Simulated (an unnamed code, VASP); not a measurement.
## Tl: VASP beside the unnamed code

```
CELL_PARAMETERS angstrom
3.46122 0.00000 0.00000
-1.73061 2.99750 0.00000
0.00000 0.00000 11.11335
ATOMIC_POSITIONS crystal
Tl 0.66667 0.33333 0.75000
Tl 0.00000 0.00000 0.50000
Tl 0.33333 0.66667 0.25000
Tl 0.00000 0.00000 0.00000
```

Change from the starting cell: volume scaled by 0.96.

Alike in both runs: task single point; functional PBEsol; k mesh 9 × 9 × 3; occupations fermi-dirac, width 0.05 eV; no spin polarisation.

|  | VASP | unnamed code |
| --- | --- | --- |
| version | VASP 6.6.1 | unnamed code |
| potentials or method | VASP PAW PBE potentials, release 64 (Tl_d), cutoff 520 eV | all-electron LAPW, scalar-relativistic |

The unnamed code gave:

- gap on the k mesh at the Fermi level (eV): none
- pressure (GPa): -0.5

Task: What did VASP give for the same quantities?

Result: gap on the k mesh at the Fermi level (eV): none; pressure (GPa): -0.6.

VASP's potentials were made for PBE, not for PBEsol. A gap of «none» marks a metal or a gap that the smearing closes. The unnamed code ran all-electron here, and VASP with PAW potentials.

Spin-orbit coupling is off throughout.

Run times:

- unnamed code: 19 s of wall time on 2 threads of an Arm Neoverse V1, started by `dft run input.yaml --threads 2 --pin off --max-ram 8192MiB --backend cpu --events-out ev --progress --plain --runs-dir out`.

Each time is that of a single run on a shared host, so it is rough. A time includes anything else that the run computed. The unnamed code was a development build. These times show the scale of the cost.
